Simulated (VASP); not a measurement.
## Ag: single point with r2SCAN

Crystal: Ag.

```
CELL_PARAMETERS angstrom
0.00000 1.68159 1.68159
1.68159 0.00000 1.68159
1.68159 1.68159 0.00000
ATOMIC_POSITIONS crystal
Ag 0.00000 0.00000 0.00000
```

| Item | Value |
| --- | --- |
| Program | VASP 6.6.1 |
| Task | single point |
| Functional | r2SCAN |
| Potentials or basis | VASP PAW PBE potentials, release 64 (Ag) |
| Cutoff | 550 eV |
| k mesh | 18 × 18 × 18 |
| Occupations | fermi-dirac, width 0.1 eV |
| Spin | no spin polarisation |
| Dipole correction | no |
| Further INCAR settings | ALGO = Normal; EDIFF = 1e-06; NBANDS = 12 |

The pressure is 332.2 GPa. The band gap on the k mesh is zero (an odd number of electrons rules out a gap without spin polarisation).

Levels at points of the mesh, in eV from the Fermi level:
| k point | band 2 | band 3 | band 4 | band 5 | band 6 | band 7 | band 8 | band 9 | band 10 | band 11 |
| --- | --- | --- | --- | --- | --- | --- | --- | --- | --- | --- |
| (0.00, 0.00, 0.00) | -9.38 | -9.38 | -9.38 | -6.50 | -6.50 | 15.47 | 23.15 | 23.15 | 23.15 | 29.33 |
| (0.50, 0.00, 0.00) | -9.52 | -9.52 | -4.28 | -4.28 | -2.84 | 8.13 | 14.91 | 23.88 | 23.88 | 29.72 |
| (0.50, 0.50, 0.00) | -13.38 | -4.35 | -3.67 | -3.67 | 0.76 | 12.79 | 13.67 | 13.67 | 26.27 | 26.68 |

Wall time 65 s on 1 thread of Intel Xeon 8481C (shared host), peak memory 0.14 GiB.

Caveat: the cell stands under pressure; the PAW data sets were made with another functional, which shifts forces and pressure a little.
